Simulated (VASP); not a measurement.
# AgPb2 (P1) in VASP: single point with r2SCAN

Aim: the single point of AgPb2 with r2SCAN.

Program: VASP 6.6.1. These are calculated values, not measurements. Logs are shortened: lines on timing, memory, paths and dates and some standing lists are left out, and cuts for length are marked.

## 1. The cell of the first run

The typed cell holds 6 atoms: a = 5.983 Å, b = 5.987 Å, c = 5.987 Å, α = 104.46°, β = 120.00°, γ = 60.03°.

## 2. Single point, r2SCAN

Contents of POSCAR:

```
AgPb2
1.0
   -0.0010873500     -0.0008087200      5.9828711500
    3.6671415400     -3.6671988700      2.9912650800
    3.6674805200      3.6664505000     -2.9925978600
Ag Pb
2 4
Direct
    0.2507020000      0.9867130000      0.9926780000
    0.7675480000      0.0062270000      0.0102590000
    0.6560370000      0.5068750000      0.8065730000
    0.1509140000      0.1928430000      0.5115380000
    0.3474510000      0.4984710000      0.1855550000
    0.8612630000      0.7978380000      0.5132180000
```

Contents of INCAR.step1:

```
PREC = Accurate ; ENCUT = 520
ISMEAR = -5 ; SIGMA = 0.1
LREAL = F ; LASPH = T
NELM = 100 ; LMAXMIX = 4
GGA = PE ; ALGO = Normal
EDIFF = 1E-4 ; LWAVE = T
LCHARG = F
```

Contents of INCAR.step2:

```
PREC = Accurate ; ENCUT = 520
EDIFF = 1E-7 ; ISMEAR = -1
SIGMA = 0.1 ; LREAL = F
LASPH = T ; NELM = 100
ALGO = Normal ; ISIF = 2
LWAVE = F ; LCHARG = F
LMAXMIX = 4 ; METAGGA = R2SCAN
LMIXTAU = T ; LORBIT = 11
ISTART = 1
```

Contents of KPOINTS:

```
Automatic mesh
0
Gamma
  4 4 4
```

Potentials or basis: VASP PAW PBE potentials, release 64 (Ag, Pb_d).

Started as:

```sh
> cat potpaw_PBE.64/Ag/POTCAR potpaw_PBE.64/Pb_d/POTCAR > POTCAR
> cp INCAR.step1 INCAR
> mpirun -np 1 vasp_std > vasp.out
> cp INCAR.step2 INCAR
> mpirun -np 1 vasp_std > vasp.out
```

OUTCAR:

```text
PREC = Accurate
   ENCUT = 520
   EDIFF = 1E-7
   ISMEAR = -1
   LREAL = F
   LASPH = T
   NELM = 100
   ISIF = 2
   METAGGA = R2SCAN
   LORBIT = 11
   ISTART = 1

 ion  position               nearest neighbor table
   1  0.251  0.987  0.993-   2 2.89   6 3.04   4 3.08   3 3.09   5 3.09   2 3.10   3 3.21   5 3.22
                             6 3.25   4 3.28
   2  0.768  0.006  0.010-   1 2.89   4 3.09   1 3.10   5 3.13   5 3.13   6 3.14   3 3.15   3 3.20
                             4 3.21   6 3.23
   3  0.656  0.507  0.807-   1 3.09   2 3.15   2 3.20   1 3.21   5 3.22   5 3.57   5 3.59   4 3.66
                             6 3.67   6 3.69   4 3.80   4 3.87   6 3.96   6 3.98   4 4.00
   4  0.151  0.193  0.512-   1 3.08   2 3.09   6 3.14   2 3.21   1 3.28   6 3.57   3 3.66   6 3.69
                             5 3.73   3 3.80   5 3.84   5 3.84   3 3.87   5 3.98   3 4.00
   5  0.347  0.498  0.186-   1 3.09   2 3.13   2 3.13   3 3.22   1 3.22   3 3.57   3 3.59   4 3.73
                             6 3.77   6 3.78   6 3.82   4 3.84   4 3.84   4 3.98   6 4.01
   6  0.861  0.798  0.513-   1 3.04   2 3.14   4 3.14   2 3.23   1 3.25   4 3.57   3 3.67   4 3.69
                             3 3.69   5 3.77   5 3.78   5 3.82   3 3.96   3 3.98   5 4.01

  LATTYP: Found a triclinic cell.
 ALAT       =     5.9873963110
 B/A-ratio  =     1.7320390681
 C/A-ratio  =     0.9999306345
 COS(alpha) =     0.0000135466
 COS(beta)  =     0.2496228207
 COS(gamma) =     0.8662434907

  Lattice vectors:

 A1 = (  -3.6674805200,  -3.6664505000,   2.9925978600)
 A2 = (  -7.3338736900,  -7.3320922800,   0.0023245700)
 A3 = (   3.6671415400,  -3.6671988700,   2.9912650800)

Analysis of symmetry for initial positions (statically):
=====================================================================
 Subroutine PRICEL returns:
 Original cell was already a primitive cell.

 Routine SETGRP: Setting up the symmetry group for a
 triclinic supercell.

 Subroutine GETGRP returns: Found  1 space group operations
 (whereof  1 operations were pure point group operations)
 out of a pool of  2 trial point group operations.

The static configuration has the point symmetry C_1 .

Analysis of symmetry for dynamics (positions and initial velocities):
=====================================================================
 Subroutine PRICEL returns:
 Original cell was already a primitive cell.

 Routine SETGRP: Setting up the symmetry group for a
 triclinic supercell.

 Subroutine GETGRP returns: Found  1 space group operations
 (whereof  1 operations were pure point group operations)
 out of a pool of  2 trial point group operations.

The dynamic configuration has the point symmetry C_1 .

 Subroutine INISYM returns: Found  1 space group operations
 (whereof  1 operations are pure point group operations),
 and found     1 'primitive' translations

----------------------------------------------------------------------------------------

                                     Primitive cell

  volume of cell :     160.8902

  direct lattice vectors                    reciprocal lattice vectors
    -0.001087350 -0.000808720  5.982871150     0.000044292  0.136395412  0.167162275
     3.667141540 -3.667198870  2.991265080     0.136325765 -0.136358885  0.000006344
     3.667480520  3.666450500 -2.992597860     0.136353600  0.136386720  0.000043217

  length of vectors
     5.982871303  5.986980993  5.987396311     0.215747391  0.192817166  0.192856536

  position of ions in fractional coordinates (direct lattice)
     0.250702000  0.986713000  0.992678000
     0.767548000  0.006227000  0.010259000
     0.656037000  0.506875000  0.806573000
     0.150914000  0.192843000  0.511538000
     0.347451000  0.498471000  0.185555000
     0.861263000  0.797838000  0.513218000

  ion indices of the primitive-cell ions
   primitive index   ion index
                 1           1
                 2           2
                 3           3
                 4           4
                 5           5
                 6           6

----------------------------------------------------------------------------------------

 KPOINTS: Automatic mesh

Automatic generation of k-mesh.
 Grid dimensions read from file:
 generate k-points for:    4    4    4

 Generating k-lattice:

  Cartesian coordinates                     Fractional coordinates (reciprocal lattice)
     0.000011073  0.034098853  0.041790569     0.250000000 -0.000000000  0.000000000
     0.034081441 -0.034089721  0.000001586     0.000000000  0.250000000  0.000000000
     0.034088400  0.034096680  0.000010804     0.000000000  0.000000000  0.250000000

  Length of vectors
     0.053936848  0.048204292  0.048214134

  Shift w.r.t. Gamma in fractional coordinates (k-lattice)
     0.000000000  0.000000000  0.000000000

 Subroutine IBZKPT returns following result:
 ===========================================

 Found     36 irreducible k-points:

 Following reciprocal coordinates:
            Coordinates               Weight
  0.000000  0.000000  0.000000      1.000000
  0.250000  0.000000 -0.000000      2.000000
  0.500000  0.000000 -0.000000      1.000000
  0.000000  0.250000  0.000000      2.000000
  0.250000  0.250000  0.000000      2.000000
  0.500000  0.250000 -0.000000      2.000000
[... 16 lines left out ...]
  0.000000 -0.250000  0.250000      2.000000
  0.250000 -0.250000  0.250000      2.000000
 [... further k-points ...]
   k-points           NKPTS =     36   k-points in BZ     NKDIM =     36   number of bands    NBANDS=     46
   number of dos      NEDOS =    301   number of ions     NIONS =      6
   total plane-waves  NPLWV = 110592
   dimension x,y,z NGX =    48 NGY =   48 NGZ =   48
   dimension x,y,z NGXF=    96 NGYF=   96 NGZF=   96
   ions per type =               2   4
   NGX,Y,Z   is equivalent  to a cutoff of  13.34, 13.33, 13.33 a.u.
   NGXF,Y,Z  is equivalent  to a cutoff of  26.68, 26.66, 26.66 a.u.
 SYSTEM =  unknown system
   PREC   = accura    normal or accurate (medium, high low for compatibility)
   ISTART =      1    job   : 0-new  1-cont  2-samecut
   ICHARG =      0    charge: 1-file 2-atom 10-const
   ISPIN  =      1    spin polarized calculation?
   LNONCOLLINEAR =      F non collinear calculations
   LSORBIT =      F    spin-orbit coupling
   LASPH  =      T    aspherical Exc in radial PAW
   ENCUT  =  520.0 eV  38.22 Ry    6.18 a.u.  11.12 11.13 11.13*2*pi/ulx,y,z
   NELM   =    100;   NELMIN=  2; NELMDL=  0     # of ELM steps
   EDIFF  = 0.1E-06   stopping-criterion for ELM
   LREAL  =      F    real-space projection
   EDIFFG = 0.1E-05   stopping-criterion for IOM
   NSW    =      0    number of steps for IOM
   IBRION =     -1    ionic relax: 0-MD 1-quasi-New 2-CG
   NFREE  =      0    steps in history (QN), initial steepest desc. (CG)
   ISIF   =      2    stress and relaxation
   ISYM   =      2    0-nonsym 1-usesym 2-fastsym
   POTIM  = 0.5000    time-step for ionic-motion
   TEBEG  =    0.0;   TEEND  =   0.0 temperature during run
   PSTRESS=    0.0 pullay stress
   NELECT =      78.0000    total number of electrons
   NUPDOWN=      -1.0000    fix difference up-down
   EMIN   =  10.00;   EMAX   =-10.00  energy-range for DOS
   EFERMI =   0.00;   METHOD = LEGACY
   ISMEAR =    -1;   SIGMA  =   0.10  broadening in eV -4-tet -1-fermi 0-gaus
   EFERMI_NEDOS =   21; number of points for ismear=-14 and -15
   IALGO  =     38    algorithm
   IMIX   =      4    mixing-type and parameters
     AMIX     =   0.40;   BMIX     =  1.00
     AMIX_MAG =   1.60;   BMIX_MAG =  1.00
  volume/ion in A,a.u.               =      26.82       180.96
  Fermi-wavevector in a.u.,A,eV,Ry     =   1.286066  2.430312 22.503560  1.653965
  Thomas-Fermi vector in A             =   2.418162
   LORBIT       =     11    0 simple, 1 ext, 2 COOP (PROOUT), +10 PAW based schemes
   METAGGA = R2SCAN    functional components
   LHFCALC =     F    Hartree Fock is set to
   AEXX    =    0.0000 exact exchange contribution
   IVDW    =     0    specifies the selected vdW correction
   LEPSILON=     F    determine dielectric tensor
   LRPA    =     F    only Hartree local field effects (RPA)
 non-spin polarized calculation
  energy-cutoff  :      520.00
  volume of cell :      160.89
 maximum number of plane-waves:      4376
 NGX is ok and might be reduce to    48
   NGX = 23   NGY = 23   NGZ = 23

 number of electron      78.0000001 magnetization

 Free energy of the ion-electron system (eV)
  ---------------------------------------------------
  ext. energy  EPLUGINS =         0.00000000
  ---------------------------------------------------
  free energy    TOTEN  =      -267.61639179 eV

  energy without entropy =     -267.52101505  energy(sigma->0) =     -267.56870342

 E-fermi :   7.2121     XC(G=0): -11.1684

 val. band max:        7.1494431433   @ k =   0.0000   0.2500   0.5000
 cond. band min:       7.2938371283   @ k =   0.5000   0.0000  -0.0000
 fundamental gap:      0.1443939850
 Fermi energy:         7.2121120707

 k-point     1 :       0.0000    0.0000    0.0000
  band No.  band energies     occupation
      1     -10.6278      2.00000
      2     -10.5832      2.00000
      3     -10.5699      2.00000
      4     -10.5595      2.00000
      5     -10.5453      2.00000
      6     -10.5256      2.00000
[... 38 lines left out ...]
     45      10.2551      0.00000
     46      11.3239      0.00000

 k-point     2 :       0.2500    0.0000   -0.0000
  band No.  band energies     occupation
      1     -10.6373      2.00000
      2     -10.6042      2.00000
      3     -10.5792      2.00000
      4     -10.5449      2.00000
      5     -10.5371      2.00000
      6     -10.5226      2.00000
[... 38 lines left out ...]
     45      10.8172      0.00000
     46      11.2947      0.00000

 k-point     3 :       0.5000    0.0000   -0.0000
  band No.  band energies     occupation
      1     -10.6440      2.00000
      2     -10.6157      2.00000
      3     -10.5686      2.00000
      4     -10.5654      2.00000
      5     -10.5224      2.00000
      6     -10.5134      2.00000
[... 38 lines left out ...]
     45      11.0416      0.00000
     46      11.2889      0.00000

 k-point     4 :       0.0000    0.2500    0.0000
  band No.  band energies     occupation
      1     -10.6569      2.00000
      2     -10.5816      2.00000
      3     -10.5727      2.00000
      4     -10.5547      2.00000
      5     -10.5463      2.00000
      6     -10.5440      2.00000
[... 920 lines left out ...]
     45      10.9619      0.00000
     46      11.2715      0.00000

 k-point    23 :       0.0000   -0.2500    0.2500
  band No.  band energies     occupation
      1     -10.6561      2.00000
      2     -10.6164      2.00000
      3     -10.5902      2.00000
      4     -10.5418      2.00000
      5     -10.5271      2.00000
      6     -10.5195      2.00000
[... 38 lines left out ...]
     45      10.9019      0.00000
     46      11.2434      0.00000

 k-point    24 :       0.2500   -0.2500    0.2500
  band No.  band energies     occupation
      1     -10.6580      2.00000
      2     -10.6215      2.00000
      3     -10.5848      2.00000
      4     -10.5541      2.00000
      5     -10.5285      2.00000
      6     -10.5195      2.00000
[... 38 lines left out ...]
     45      10.8980      0.00000
     46      11.7112      0.00000

 [... further k-points ...]

------------------------ aborting loop because EDIFF is reached ----------------------------------------

  FORCE on cell =-STRESS in cart. coord.  units (eV):
  Direction    XX          YY          ZZ          XY          YZ          ZX
  --------------------------------------------------------------------------------------
  -------------------------------------------------------------------------------------
  Total       -0.9122787     -0.9850086     -2.1480872     -0.2729174     -0.0428760      0.0367414
  in kB       -9.0846564     -9.8089153    -21.3910882     -2.7177667     -0.4269675      0.3658784
  external PRESSURE =     -13.4282200 kB  Pullay stress =       0.0000000 kB

 VOLUME and BASIS-vectors are now :
 -----------------------------------------------------------------------------
  energy-cutoff  :      520.00
  volume of cell :      160.89
      direct lattice vectors                 reciprocal lattice vectors
    -0.001087350 -0.000808720  5.982871150     0.000044292  0.136395412  0.167162275
     3.667141540 -3.667198870  2.991265080     0.136325765 -0.136358885  0.000006344
     3.667480520  3.666450500 -2.992597860     0.136353600  0.136386720  0.000043217

 POSITION                                       TOTAL-FORCE (eV/Angst)
 -----------------------------------------------------------------------------------
      7.25877      0.02093      1.48075         0.232720      0.045981      0.187172
      0.05963      0.01416      4.58007        -0.044308     -0.021622     -0.243898
      4.81616      1.09792      3.02743         0.159258      0.223246      0.066366
      2.58307      1.16821     -0.05108        -0.344406      0.304688      0.115435
      2.50811     -1.14795      3.01452        -0.209010     -0.068899     -0.037566
      4.80707     -1.04484      6.00352         0.205746     -0.483394     -0.087509
 -----------------------------------------------------------------------------------
    total drift:                                0.000245      0.000015      0.000144

  FREE ENERGIE OF THE ION-ELECTRON SYSTEM (eV)
  ---------------------------------------------------
  free  energy   TOTEN  =      -267.6163917884 eV

  energy  without entropy=     -267.5210150539  energy(sigma->0) =     -267.56870342

 total charge

# of ion       s       p       d       tot
------------------------------------------
    1        0.436   0.251   9.165   9.853
    2        0.434   0.249   9.166   9.848
    3        1.372   0.766   9.798  11.936
    4        1.369   0.773   9.798  11.940
    5        1.368   0.771   9.798  11.937
    6        1.370   0.771   9.799  11.940
--------------------------------------------------
tot          6.349   3.582  57.524  67.454
```

It took 12 min on 1 thread of Intel Xeon 6975P-C (Granite Rapids), shared host; peak memory 0.48 GiB.

What came out:

* Free energy: -267.6164 eV
* Pressure: -1.3 GPa
* Largest force: 0.533 eV/Å
* Band gap on the k mesh: zero (bands 39 and 40 overlap by 2.16 eV)
* Valence electrons inside the program's atomic spheres: Ag 9.85; Pb 11.94

Forces on the atoms (eV/Å):
```
Ag   0.233  0.046  0.187
Ag  -0.044 -0.022 -0.244
Pb   0.159  0.223  0.066
Pb  -0.344  0.305  0.115
Pb  -0.209 -0.069 -0.038
Pb   0.206 -0.483 -0.088
```

Caveat: the PAW data sets were made with another functional, which shifts forces and pressure a little; spin-orbit coupling is left out, which moves the levels of the heavy elements; tetrahedron occupations give inexact forces and stress in metals.
